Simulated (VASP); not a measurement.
# HfO2 in VASP: notebook

The runs below take HfO2 through single point, with PBE+D3(BJ).

All numbers are computed with VASP 6.6.1; they aren't measurements. Logs are shortened: lines on timing, memory, paths and dates and some standing lists are left out, and cuts for length are marked.

**1. The cell of the first run**

The cell holds a slab with vacuum, 3 atoms: a = 3.156 Å, b = 3.156 Å, c = 32.000 Å, α = 90.00°, β = 90.00°, γ = 120.00°.

**2. Single point, PBE+D3(BJ)**

Contents of INCAR:

```
PREC = Accurate
ENCUT = 520
EDIFF = 1E-6
ISMEAR = 0
SIGMA = 0.02
LREAL = False
LASPH = True
NELM = 120
ALGO = Normal
ISIF = 2
LWAVE = False
LCHARG = False
LDIPOL = True
IDIPOL = 3
DIPOL = 0.5 0.5 0.500
GGA = PE
IVDW = 12
NBANDS = 18
GGA_COMPAT = False
NELMDL = -8
```

Contents of KPOINTS:

```
Automatic mesh
0
Gamma
  9 9 1
```

Contents of POSCAR:

```
HfO2
1.0
    3.1560000000      0.0000000000      0.0000000000
   -1.5780000000      2.7331761743      0.0000000000
    0.0000000000      0.0000000000     32.0000000000
Hf O
1 2
Direct
    0.0000000000      0.0000000000      0.5000000000
    0.3333333333      0.6666666667      0.5335937500
    0.6666666667      0.3333333333      0.4664062500
```

Potentials or basis: VASP PAW PBE potentials, release 64 (Hf_pv, O).

Command:

```bash
$ cat potpaw_PBE.64/Hf_pv/POTCAR potpaw_PBE.64/O/POTCAR > POTCAR
$ mpirun -np 1 vasp_std > vasp.out
```

OUTCAR:

```text
PREC = Accurate
   ENCUT = 520
   EDIFF = 1E-6
   ISMEAR = 0
   LREAL = False
   LASPH = True
   NELM = 120
   ISIF = 2
   GGA = PE
   IVDW = 12
   NELMDL = -8
 IVDW          = 12

 ion  position               nearest neighbor table
   1  0.000  0.000  0.500-   2 2.12   3 2.12   2 2.12   3 2.12   3 2.12   2 2.12
   2  0.333  0.667  0.534-   1 2.12   1 2.12   1 2.12
   3  0.667  0.333  0.466-   1 2.12   1 2.12   1 2.12

  LATTYP: Found a hexagonal cell.
 ALAT       =     3.1560000000
 C/A-ratio  =    10.1394169835

  Lattice vectors:

 A1 = (   3.1560000000,   0.0000000000,   0.0000000000)
 A2 = (  -1.5780000000,   2.7331761743,   0.0000000000)
 A3 = (   0.0000000000,   0.0000000000,  32.0000000000)

Analysis of symmetry for initial positions (statically):
=====================================================================
 Subroutine PRICEL returns:
 Original cell was already a primitive cell.

 Routine SETGRP: Setting up the symmetry group for a
 hexagonal supercell.

 Subroutine GETGRP returns: Found 12 space group operations
 (whereof 12 operations were pure point group operations)
 out of a pool of 24 trial point group operations.

The static configuration has the point symmetry D_3d.

Analysis of symmetry for dynamics (positions and initial velocities):
=====================================================================
 Subroutine PRICEL returns:
 Original cell was already a primitive cell.

 Routine SETGRP: Setting up the symmetry group for a
 hexagonal supercell.

 Subroutine GETGRP returns: Found 12 space group operations
 (whereof 12 operations were pure point group operations)
 out of a pool of 24 trial point group operations.

The dynamic configuration has the point symmetry D_3d.

 Subroutine INISYM returns: Found 12 space group operations
 (whereof 12 operations are pure point group operations),
 and found     1 'primitive' translations

----------------------------------------------------------------------------------------

                                     Primitive cell

  volume of cell :     276.0289

  direct lattice vectors                    reciprocal lattice vectors
     3.156000000  0.000000000  0.000000000     0.316856781  0.182937348  0.000000000
    -1.578000000  2.733176174  0.000000000     0.000000000  0.365874695  0.000000000
     0.000000000  0.000000000 32.000000000     0.000000000  0.000000000  0.031250000

  length of vectors
     3.156000000  3.156000000 32.000000000     0.365874695  0.365874695  0.031250000

  position of ions in fractional coordinates (direct lattice)
     0.000000000  0.000000000  0.500000000
     0.333333333  0.666666667  0.533593750
     0.666666667  0.333333333  0.466406250
[... 76 lines left out ...]
   NELECT =      22.0000    total number of electrons
   NUPDOWN=      -1.0000    fix difference up-down
   EMIN   =  10.00;   EMAX   =-10.00  energy-range for DOS
   EFERMI =   0.00;   METHOD = LEGACY
   ISMEAR =     0;   SIGMA  =   0.02  broadening in eV -4-tet -1-fermi 0-gaus
   EFERMI_NEDOS =   21; number of points for ismear=-14 and -15
   IALGO  =     38    algorithm
   IMIX   =      4    mixing-type and parameters
     AMIX     =   0.40;   BMIX     =  1.00
     AMIX_MAG =   1.60;   BMIX_MAG =  1.00
  volume/ion in A,a.u.               =      92.01       620.91
  Fermi-wavevector in a.u.,A,eV,Ry     =   0.704527  1.331363  6.753361  0.496358
  Thomas-Fermi vector in A             =   1.789792
   LORBIT       =      0    0 simple, 1 ext, 2 COOP (PROOUT), +10 PAW based schemes
   GGA     = PE    functional components
   LHFCALC =     F    Hartree Fock is set to
   AEXX    =    0.0000 exact exchange contribution
   IVDW    =    12    specifies the selected vdW correction
   LEPSILON=     F    determine dielectric tensor
   LRPA    =     F    only Hartree local field effects (RPA)
 non-spin polarized calculation
 Gauss-broadening in eV      SIGMA  =   0.02
  energy-cutoff  :      520.00
  volume of cell :      276.03
 maximum number of plane-waves:      7476
 NGX is ok and might be reduce to    24
   NGX = 11   NGY = 11   NGZ =119

 dipolmoment           0.000000      0.000000      0.000000 electrons x Angstroem

 number of electron      21.9999984 magnetization

 dipolmoment           0.000000      0.000000     -0.000000 electrons x Angstroem

 Free energy of the ion-electron system (eV)
  ---------------------------------------------------
  ext. energy  EPLUGINS =         0.00000000
  ---------------------------------------------------
  free energy    TOTEN  =       -29.66210649 eV

  energy without entropy =      -29.66210649  energy(sigma->0) =      -29.66210649

 E-fermi :  -6.9685     XC(G=0):  -1.8230

 val. band max:       -7.0890944348   @ k =   0.2222   0.1111   0.0000
 cond. band min:      -2.6361681911   @ k =   0.4444   0.0000   0.0000
 fundamental gap:      4.4529262437
 Fermi energy:        -6.9684997218

 k-point     1 :       0.0000    0.0000    0.0000
  band No.  band energies     occupation
      1     -35.9871      2.00000
      2     -35.5043      2.00000
      3     -35.5043      2.00000
      4     -23.9748      2.00000
      5     -22.2732      2.00000
      6     -10.4346      2.00000
[... 229 lines left out ...]
      5     -22.7269      2.00000
      6      -9.7841      2.00000
[... 10 lines left out ...]
     17       5.9206      0.00000
     18       6.6165      0.00000

------------------------ aborting loop because EDIFF is reached ----------------------------------------

 vacuum level on the upper side and lower side of the slab       (xc-potential included)        -0.007        -0.007

 Edisp (eV)   -0.33711

 E8    (eV) :    -0.1530

  FORCE on cell =-STRESS in cart. coord.  units (eV):
  Direction    XX          YY          ZZ          XY          YZ          ZX
  --------------------------------------------------------------------------------------
  -------------------------------------------------------------------------------------
  Total       0.93439     0.93439    -2.86874     0.00000     0.00000    -0.00000
  in kB       5.42356     5.42356   -16.65124     0.00000     0.00000    -0.00000
  external pressure =       -1.93 kB  Pullay stress =        0.00 kB

 VOLUME and BASIS-vectors are now :
 -----------------------------------------------------------------------------
  energy-cutoff  :      520.00
  volume of cell :      276.03
      direct lattice vectors                 reciprocal lattice vectors
     3.156000000  0.000000000  0.000000000     0.316856781  0.182937348  0.000000000
    -1.578000000  2.733176174  0.000000000     0.000000000  0.365874695  0.000000000
     0.000000000  0.000000000 32.000000000     0.000000000  0.000000000  0.031250000

 POSITION                                       TOTAL-FORCE (eV/Angst)
 -----------------------------------------------------------------------------------
      0.00000      0.00000     16.00000        -0.000000      0.000000      0.000000
     -0.00000      1.82212     17.07500        -0.000000      0.000000     -1.311351
      1.57800      0.91106     14.92500         0.000000     -0.000000      1.311351
 -----------------------------------------------------------------------------------
    total drift:                                0.000000      0.000000     -0.000000

  FREE ENERGIE OF THE ION-ELECTRON SYSTEM (eV)
  ---------------------------------------------------
  free  energy   TOTEN  =       -29.9992206467 eV

  energy  without entropy=      -29.9992206467  energy(sigma->0) =      -29.99922065

 vacuum level on the upper side and lower side of the slab         1.356         1.356
```

OSZICAR:

```text
N       E                     dE             d eps       ncg     rms          rms(c)
DAV:   1     0.147465684581E+03    0.14747E+03   -0.99071E+03   544   0.882E+02
DAV:   2    -0.115279716353E+02   -0.15899E+03   -0.14640E+03   586   0.199E+02
DAV:   3    -0.344607591769E+02   -0.22933E+02   -0.22853E+02   518   0.803E+01
[... 17 lines left out ...]
DAV:  21    -0.296620860971E+02   -0.53015E-04   -0.23723E-06   504   0.476E-03    0.563E-04
DAV:  22    -0.296620958946E+02   -0.97975E-05   -0.14933E-07   550   0.148E-03    0.387E-04
DAV:  23    -0.296621039945E+02   -0.80998E-05   -0.19071E-07   428   0.141E-03    0.332E-04
DAV:  24    -0.296621056581E+02   -0.16636E-05   -0.55548E-08   506   0.751E-04    0.216E-04
DAV:  25    -0.296621064926E+02   -0.83447E-06   -0.91329E-09   472   0.348E-04
   1 F= -.29999221E+02 E0= -.29999221E+02  d E =-.271142E-18
```

It took 1.7 min on 1 thread of Intel Xeon 8481C, shared host; peak memory 0.39 GiB.

Results:

```
Free energy                : -29.9992 eV
Largest force              : 1.311 eV/Å
Band gap on the k mesh     : 4.45 eV (least direct gap 4.76 eV)
Dispersion energy per atom : -0.112 eV
```

Forces in eV/Å, atoms in the order of the input:
```
Hf   0.000  0.000  0.000
O    0.000  0.000 -1.311
O    0.000  0.000  1.311
```

Levels at points of the mesh, in eV from the valence-band top:
```
           k point  band 7  band 8  band 9  band 10  band 11  band 12  band 13  band 14  band 15  band 16
(0.00, 0.00, 0.00)   -3.05   -3.05   -0.54    -0.12    -0.12     5.27     5.27     6.12     7.09     7.96
```

Caveat: spin-orbit coupling is left out, which moves the levels of the heavy elements.

**3. Single point, PBE+D3(BJ)**

This run uses another cell than the first one.

Contents of INCAR:

```
ALGO = Normal ; DIPOL = 0.5 0.5 0.500
EDIFF = 1E-6 ; ENCUT = 520
GGA = PE ; GGA_COMPAT = False
IDIPOL = 3 ; ISIF = 2
ISMEAR = 0 ; IVDW = 12
LASPH = True ; LCHARG = True
LDIPOL = True ; LELF = True
LREAL = False ; LVACPOTAV = True
LVHAR = True ; LWAVE = False
NBANDS = 18 ; NELM = 120
NELMDL = -8 ; PREC = Accurate
SIGMA = 0.02
```

Contents of KPOINTS:

```
k-points
0
Gamma
  9 9 1
```

Contents of POSCAR:

```
HfO2
1.0
    3.2430000000      0.0000000000      0.0000000000
   -1.6215000000      2.8085203845      0.0000000000
    0.0000000000      0.0000000000     32.0000000000
Hf O
1 2
Direct
    0.0000000000      0.0000000000      0.5000000000
    0.3333333333      0.6666666667      0.5304218750
    0.6666666667      0.3333333333      0.4695781250
```

Potentials or basis: VASP PAW PBE potentials, release 64 (Hf_pv, O).

Command:

```bash
$ cat potpaw_PBE.64/Hf_pv/POTCAR potpaw_PBE.64/O/POTCAR > POTCAR
$ mpirun -np 1 vasp_std > vasp.out
```

OUTCAR:

```text
EDIFF = 1E-6
   ENCUT = 520
   GGA = PE
   ISIF = 2
   ISMEAR = 0
   IVDW = 12
   LASPH = True
   LREAL = False
   NELM = 120
   NELMDL = -8
   PREC = Accurate
 IVDW          = 12

 ion  position               nearest neighbor table
   1  0.000  0.000  0.500-   2 2.11   3 2.11   3 2.11   2 2.11   3 2.11   2 2.11
   2  0.333  0.667  0.530-   1 2.11   1 2.11   1 2.11
   3  0.667  0.333  0.470-   1 2.11   1 2.11   1 2.11

  LATTYP: Found a hexagonal cell.
 ALAT       =     3.2430000000
 C/A-ratio  =     9.8674067222

  Lattice vectors:

 A1 = (   3.2430000000,   0.0000000000,   0.0000000000)
 A2 = (  -1.6215000000,   2.8085203845,   0.0000000000)
 A3 = (   0.0000000000,   0.0000000000,  32.0000000000)

Analysis of symmetry for initial positions (statically):
=====================================================================
 Subroutine PRICEL returns:
 Original cell was already a primitive cell.

 Routine SETGRP: Setting up the symmetry group for a
 hexagonal supercell.

 Subroutine GETGRP returns: Found 12 space group operations
 (whereof 12 operations were pure point group operations)
 out of a pool of 24 trial point group operations.

The static configuration has the point symmetry D_3d.

Analysis of symmetry for dynamics (positions and initial velocities):
=====================================================================
 Subroutine PRICEL returns:
 Original cell was already a primitive cell.

 Routine SETGRP: Setting up the symmetry group for a
 hexagonal supercell.

 Subroutine GETGRP returns: Found 12 space group operations
 (whereof 12 operations were pure point group operations)
 out of a pool of 24 trial point group operations.

The dynamic configuration has the point symmetry D_3d.

 Subroutine INISYM returns: Found 12 space group operations
 (whereof 12 operations are pure point group operations),
 and found     1 'primitive' translations

[... 109 lines left out ...]
   LHFCALC =     F    Hartree Fock is set to
   AEXX    =    0.0000 exact exchange contribution
   IVDW    =    12    specifies the selected vdW correction
   LEPSILON=     F    determine dielectric tensor
   LRPA    =     F    only Hartree local field effects (RPA)
 non-spin polarized calculation
 Gauss-broadening in eV      SIGMA  =   0.02
  energy-cutoff  :      520.00
  volume of cell :      291.46
 maximum number of plane-waves:      7944
   NGX = 13   NGY = 13   NGZ =119

 dipolmoment           0.000000      0.000000      0.000000 electrons x Angstroem

 number of electron      22.0000011 magnetization

 dipolmoment           0.000000      0.000000     -0.000000 electrons x Angstroem

 Free energy of the ion-electron system (eV)
  ---------------------------------------------------
  ext. energy  EPLUGINS =         0.00000000
  ---------------------------------------------------
  free energy    TOTEN  =       -29.83662684 eV

  energy without entropy =      -29.83662684  energy(sigma->0) =      -29.83662684

 E-fermi :  -6.5101     XC(G=0):  -1.7577

 val. band max:       -6.6754348465   @ k =   0.2222   0.1111   0.0000
 cond. band min:      -1.7953021233   @ k =   0.4444   0.0000   0.0000
 fundamental gap:      4.8801327232
 Fermi energy:        -6.5101053122

 k-point     1 :       0.0000    0.0000    0.0000
  band No.  band energies     occupation
      1     -35.7398      2.00000
      2     -35.2728      2.00000
      3     -35.2728      2.00000
      4     -23.7137      2.00000
      5     -21.8704      2.00000
      6     -10.1872      2.00000
[... 229 lines left out ...]
      5     -22.3853      2.00000
      6      -9.5538      2.00000
[... 10 lines left out ...]
     17       5.3930      0.00000
     18       6.2097      0.00000

------------------------ aborting loop because EDIFF is reached ----------------------------------------

 vacuum level on the upper side and lower side of the slab       (xc-potential included)        -0.134        -0.134

 Edisp (eV)   -0.32076

 E8    (eV) :    -0.1451

  FORCE on cell =-STRESS in cart. coord.  units (eV):
  Direction    XX          YY          ZZ          XY          YZ          ZX
  --------------------------------------------------------------------------------------
  -------------------------------------------------------------------------------------
  Total      -0.78690    -0.78690    -0.45066    -0.00000     0.00000     0.00000
  in kB      -4.32571    -4.32571    -2.47732    -0.00000     0.00000     0.00000
  external pressure =       -3.71 kB  Pullay stress =        0.00 kB

 VOLUME and BASIS-vectors are now :
 -----------------------------------------------------------------------------
  energy-cutoff  :      520.00
  volume of cell :      291.46
      direct lattice vectors                 reciprocal lattice vectors
     3.243000000  0.000000000  0.000000000     0.308356460  0.178029685  0.000000000
    -1.621500000  2.808520384  0.000000000     0.000000000  0.356059370  0.000000000
     0.000000000  0.000000000 32.000000000     0.000000000  0.000000000  0.031250000

 POSITION                                       TOTAL-FORCE (eV/Angst)
 -----------------------------------------------------------------------------------
      0.00000      0.00000     16.00000         0.000000      0.000000      0.000000
     -0.00000      1.87235     16.97350         0.000000      0.000000     -0.207574
      1.62150      0.93617     15.02650        -0.000000     -0.000000      0.207574
 -----------------------------------------------------------------------------------
    total drift:                               -0.000000      0.000000     -0.000000

  FREE ENERGIE OF THE ION-ELECTRON SYSTEM (eV)
  ---------------------------------------------------
  free  energy   TOTEN  =       -30.1573849018 eV

  energy  without entropy=      -30.1573849018  energy(sigma->0) =      -30.15738490

 vacuum level on the upper side and lower side of the slab         1.256         1.256
```

stdout:

```text
POSCAR found type information on POSCAR HfO
 POSCAR found :  2 types and       3 ions
 scaLAPACK will be used
 LDA part: xc-table for (Slater+PW92), standard interpolation
 POSCAR, INCAR and KPOINTS ok, starting setup
 FFT: planning ... GRIDC
 FFT: planning ... GRID_SOFT
 FFT: planning ... GRID
 WAVECAR not read
 entering main loop
```

Wall time 2.5 min (1 thread of Intel Xeon 8481C, shared host); peak memory 0.4 GiB.

Results:

```
Free energy                            : -30.1574 eV
Largest force                          : 0.208 eV/Å
Band gap on the k mesh                 : 4.88 eV (least direct gap 5.08 eV)
Dispersion energy per atom             : -0.107 eV
Ionisation potential of the upper face : 7.93 eV
```

Forces in eV/Å, atoms in the order of the input:
```
Hf   0.000  0.000  0.000
O    0.000  0.000 -0.208
O    0.000  0.000  0.208
```

Levels at points of the mesh, in eV from the valence-band top:
```
           k point  band 7  band 8  band 9  band 10  band 11  band 12  band 13  band 14  band 15  band 16
(0.00, 0.00, 0.00)   -3.51   -3.16   -0.60    -0.23    -0.23     5.16     5.16     5.57     7.40     7.45
```

Caveat: spin-orbit coupling is left out, which moves the levels of the heavy elements.
